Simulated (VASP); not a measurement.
# SiC (Cmc2_1) in VASP: notebook, part 2 of 2

VASP 6.6.1. The steps go on from the part before.

### Step 4. Single point, r2SCAN

This run uses another cell than the first one, of 10.32 Å³/atom.

POSCAR

```
SiC
1.0
    3.1066653474      0.0000000000      0.0000000000
    0.0000000000      4.9784048409      0.0000000000
    1.5533326737      0.0000000000      2.6691703863
Si C
2 2
Direct
    0.3333333333     -0.0046028820      0.3333333333
    0.6666666667      0.4953971180      0.6666666667
    0.3333333333      0.6196028820      0.3333333333
    0.6666666667      0.1196028820      0.6666666667
```

INCAR.step1

```
PREC = Accurate
ENCUT = 660
ISMEAR = 0
SIGMA = 0.02
LREAL = False
LASPH = True
NELM = 120
ISYM = 0
NBANDS = 16
GGA = PE
ALGO = Normal
EDIFF = 1E-5
LWAVE = True
LCHARG = False
GGA_COMPAT = False
```

INCAR.step2

```
PREC = Accurate
ENCUT = 660
EDIFF = 1E-6
ISMEAR = 0
SIGMA = 0.02
LREAL = False
LASPH = True
NELM = 120
ALGO = Normal
ISIF = 2
LWAVE = False
LCHARG = False
METAGGA = R2SCAN
LMIXTAU = True
ISYM = 0
NBANDS = 16
ISTART = 1
GGA_COMPAT = False
```

KPOINTS

```
regular mesh
0
Gamma
  9 6 10
```

Potentials or basis: VASP PAW PBE potentials, release 64 (Si, C).

Launch:

```bash
$ cat potpaw_PBE.64/Si/POTCAR potpaw_PBE.64/C/POTCAR > POTCAR
$ cp INCAR.step1 INCAR
$ mpirun -np 1 vasp_std > vasp.out
$ cp INCAR.step2 INCAR
$ mpirun -np 1 vasp_std > vasp.out
```

OUTCAR:

```text
PREC = Accurate
   ENCUT = 660
   EDIFF = 1E-6
   ISMEAR = 0
   LREAL = False
   LASPH = True
   NELM = 120
   ISIF = 2
   METAGGA = R2SCAN
   ISYM = 0
   ISTART = 1

 ion  position               nearest neighbor table
   1  0.333  0.995  0.333-   3 1.87   4 1.88   4 1.89   4 1.89   2 3.06   2 3.06   2 3.07   2 3.07
                             2 3.07   2 3.07
   2  0.667  0.495  0.667-   4 1.87   3 1.88   3 1.89   3 1.89   1 3.06   1 3.06   1 3.07   1 3.07
                             1 3.07   1 3.07
   3  0.333  0.620  0.333-   1 1.87   2 1.88   2 1.89   2 1.89
   4  0.667  0.120  0.667-   2 1.87   1 1.88   1 1.89   1 1.89

IMPORTANT INFORMATION: All symmetrisations will be switched off!
NOSYMM: (Re-)initialisation of all symmetry stuff for point group C_1.

----------------------------------------------------------------------------------------

                                     Primitive cell

  volume of cell :      41.2820

  direct lattice vectors                    reciprocal lattice vectors
     3.106665347  0.000000000  0.000000000     0.321888549  0.000000000 -0.187324122
     0.000000000  4.978404841  0.000000000     0.000000000  0.200867553  0.000000000
     1.553332674  0.000000000  2.669170386     0.000000000  0.000000000  0.374648245

  length of vectors
     3.106665347  4.978404841  3.088254029     0.372427932  0.200867553  0.374648245

  position of ions in fractional coordinates (direct lattice)
     0.333333333  0.995397118  0.333333333
     0.666666667  0.495397118  0.666666667
     0.333333333  0.619602882  0.333333333
     0.666666667  0.119602882  0.666666667

  ion indices of the primitive-cell ions
   primitive index   ion index
                 1           1
                 2           2
                 3           3
                 4           4

----------------------------------------------------------------------------------------

 KPOINTS: regular mesh

Automatic generation of k-mesh.
 Grid dimensions read from file:
 generate k-points for:    9    6   10

 Generating k-lattice:

  Cartesian coordinates                     Fractional coordinates (reciprocal lattice)
     0.035765394  0.000000000 -0.020813791     0.111111111  0.000000000 -0.000000000
     0.000000000  0.033477926  0.000000000     0.000000000  0.166666667  0.000000000
     0.000000000  0.000000000  0.037464824     0.000000000  0.000000000  0.100000000

  Length of vectors
     0.041380881  0.033477926  0.037464824

  Shift w.r.t. Gamma in fractional coordinates (k-lattice)
     0.000000000  0.000000000  0.000000000

 -----------------------------------------------------------------------------
|                                                                             |
|           W    W    AA    RRRRR   N    N  II  N    N   GGGG   !!!           |
|           W    W   A  A   R    R  NN   N  II  NN   N  G    G  !!!           |
|           W    W  A    A  R    R  N N  N  II  N N  N  G       !!!           |
|           W WW W  AAAAAA  RRRRR   N  N N  II  N  N N  G  GGG   !            |
|           WW  WW  A    A  R   R   N   NN  II  N   NN  G    G                |
|           W    W  A    A  R    R  N    N  II  N    N   GGGG   !!!           |
|                                                                             |
|     Your reciprocal lattice and k-lattice belong to different lattice       |
[... 24 lines left out ...]
  0.000000  0.166667  0.000000      2.000000
[... 16 lines left out ...]
 -0.111111  0.333333  0.000000      2.000000
  0.000000  0.500000  0.000000      1.000000
 [... further k-points ...]
   k-points           NKPTS =    272   k-points in BZ     NKDIM =    272   number of bands    NBANDS=     16
   number of dos      NEDOS =    301   number of ions     NIONS =      4
   total plane-waves  NPLWV =  32928
   dimension x,y,z NGX =    28 NGY =   42 NGZ =   28
   dimension x,y,z NGXF=    56 NGYF=   84 NGZF=   56
   ions per type =               2   2
   NGX,Y,Z   is equivalent  to a cutoff of  14.98, 14.03, 15.07 a.u.
   NGXF,Y,Z  is equivalent  to a cutoff of  29.97, 28.05, 30.15 a.u.
 SYSTEM =  unknown system
   PREC   = accura    normal or accurate (medium, high low for compatibility)
   ISTART =      1    job   : 0-new  1-cont  2-samecut
   ICHARG =      0    charge: 1-file 2-atom 10-const
   ISPIN  =      1    spin polarized calculation?
   LNONCOLLINEAR =      F non collinear calculations
   LSORBIT =      F    spin-orbit coupling
   LASPH  =      T    aspherical Exc in radial PAW
   ENCUT  =  660.0 eV  48.51 Ry    6.96 a.u.   6.51 10.43  6.47*2*pi/ulx,y,z
   NELM   =    120;   NELMIN=  2; NELMDL=  0     # of ELM steps
   EDIFF  = 0.1E-05   stopping-criterion for ELM
   LREAL  =      F    real-space projection
   EDIFFG = 0.1E-04   stopping-criterion for IOM
   NSW    =      0    number of steps for IOM
   IBRION =     -1    ionic relax: 0-MD 1-quasi-New 2-CG
   NFREE  =      0    steps in history (QN), initial steepest desc. (CG)
   ISIF   =      2    stress and relaxation
   ISYM   =      0    0-nonsym 1-usesym 2-fastsym
   POTIM  = 0.5000    time-step for ionic-motion
   TEBEG  =    0.0;   TEEND  =   0.0 temperature during run
   PSTRESS=    0.0 pullay stress
   NELECT =      16.0000    total number of electrons
   NUPDOWN=      -1.0000    fix difference up-down
   EMIN   =  10.00;   EMAX   =-10.00  energy-range for DOS
   EFERMI =   0.00;   METHOD = LEGACY
   ISMEAR =     0;   SIGMA  =   0.02  broadening in eV -4-tet -1-fermi 0-gaus
   EFERMI_NEDOS =   21; number of points for ismear=-14 and -15
   IALGO  =     38    algorithm
   IMIX   =      4    mixing-type and parameters
     AMIX     =   0.40;   BMIX     =  1.00
     AMIX_MAG =   1.60;   BMIX_MAG =  1.00
  volume/ion in A,a.u.               =      10.32        69.65
  Fermi-wavevector in a.u.,A,eV,Ry     =   1.193606  2.255589 19.384171  1.424696
  Thomas-Fermi vector in A             =   2.329617
   LORBIT       =      0    0 simple, 1 ext, 2 COOP (PROOUT), +10 PAW based schemes
   METAGGA = R2SCAN    functional components
   LHFCALC =     F    Hartree Fock is set to
   AEXX    =    0.0000 exact exchange contribution
   IVDW    =     0    specifies the selected vdW correction
   LEPSILON=     F    determine dielectric tensor
   LRPA    =     F    only Hartree local field effects (RPA)
 non-spin polarized calculation
 Gauss-broadening in eV      SIGMA  =   0.02
  energy-cutoff  :      660.00
  volume of cell :       41.28
 maximum number of plane-waves:      1613
 NGX is ok and might be reduce to    28

 number of electron      16.0000000 magnetization

 Free energy of the ion-electron system (eV)
  ---------------------------------------------------
  ext. energy  EPLUGINS =         0.00000000
  ---------------------------------------------------
  free energy    TOTEN  =       -38.62432607 eV

  energy without entropy =      -38.62432607  energy(sigma->0) =      -38.62432607

 E-fermi :   8.2551     XC(G=0): -11.9341

 val. band max:        8.1647122887   @ k =   0.0000   0.0000   0.0000
 cond. band min:      10.9321248725   @ k =  -0.3333   0.0000   0.3000
 fundamental gap:      2.7674125838
 Fermi energy:         8.2550676624

 k-point     1 :       0.0000    0.0000    0.0000
  band No.  band energies     occupation
      1      -8.2060      2.00000
      2      -4.4060      2.00000
      3      -0.8041      2.00000
      4       6.6199      2.00000
      5       6.6737      2.00000
      6       8.1154      2.00000
[... 433 lines left out ...]
      3       3.6863      2.00000
      4       3.6863      2.00000
      5       7.3036      2.00000
      6       7.3036      2.00000
[... 8 lines left out ...]
     15      18.1630      0.00000
     16      18.1630      0.00000

 [... further k-points ...]

------------------------ aborting loop because EDIFF is reached ----------------------------------------

  FORCE on cell =-STRESS in cart. coord.  units (eV):
  Direction    XX          YY          ZZ          XY          YZ          ZX
  --------------------------------------------------------------------------------------
  -------------------------------------------------------------------------------------
  Total       -1.5180812      2.0551272     -0.5306502      0.0000000      0.0000000      0.0001408
  in kB      -58.9175406     79.7605828    -20.5948159      0.0000011      0.0000002      0.0054661
  external PRESSURE =       0.0827421 kB  Pullay stress =       0.0000000 kB

 VOLUME and BASIS-vectors are now :
 -----------------------------------------------------------------------------
  energy-cutoff  :      660.00
  volume of cell :       41.28
      direct lattice vectors                 reciprocal lattice vectors
     3.106665347  0.000000000  0.000000000     0.321888549  0.000000000 -0.187324122
     0.000000000  4.978404841  0.000000000     0.000000000  0.200867553  0.000000000
     1.553332674  0.000000000  2.669170386     0.000000000  0.000000000  0.374648245

 POSITION                                       TOTAL-FORCE (eV/Angst)
 -----------------------------------------------------------------------------------
      1.55333      4.95549      0.88972         0.000056      0.201664      0.054758
      3.10667      2.46629      1.77945        -0.000056      0.201664     -0.054758
      1.55333      3.08463      0.88972         0.000090     -0.201664      0.070682
      3.10667      0.59543      1.77945        -0.000090     -0.201664     -0.070682
 -----------------------------------------------------------------------------------
    total drift:                               -0.000000      0.000066      0.000000

  FREE ENERGIE OF THE ION-ELECTRON SYSTEM (eV)
  ---------------------------------------------------
  free  energy   TOTEN  =       -38.6243260702 eV

  energy  without entropy=      -38.6243260702  energy(sigma->0) =      -38.62432607
```

It took 18 min on 1 thread of Oxide Virtual Turin-like, shared host; peak memory 0.31 GiB.

Results:

```yaml
Free_energy: -38.6243 eV
Pressure: 0.0 GPa
Largest_force: 0.214 eV/Å
Band_gap_on_the_k_mesh: 2.77 eV (least direct gap 4.25 eV)
```

Forces in eV/Å, atoms in the order of the input:
```
Si   0.000  0.202  0.055
Si   0.000  0.202 -0.055
C    0.000 -0.202  0.071
C    0.000 -0.202 -0.071
```

Levels at points of the mesh, in eV from the valence-band top:
| k point | band 6 | band 7 | band 8 | band 9 | band 10 | band 11 |
| --- | --- | --- | --- | --- | --- | --- |
| (0.00, 0.00, 0.00) | -0.05 | -0.04 | 0.00 | 5.06 | 6.97 | 7.04 |
| (0.00, 0.50, 0.00) | -0.86 | -0.81 | -0.81 | 6.26 | 6.26 | 7.68 |
| (0.00, 0.00, 0.50) | -3.66 | -3.39 | -1.28 | 2.97 | 4.77 | 7.36 |
| (0.00, 0.50, 0.50) | -2.69 | -2.34 | -2.34 | 3.72 | 3.72 | 5.88 |

Caveat: the stress differs along the axes, from -6 to 8 GPa; the PAW data sets were made with another functional, which shifts forces and pressure a little.
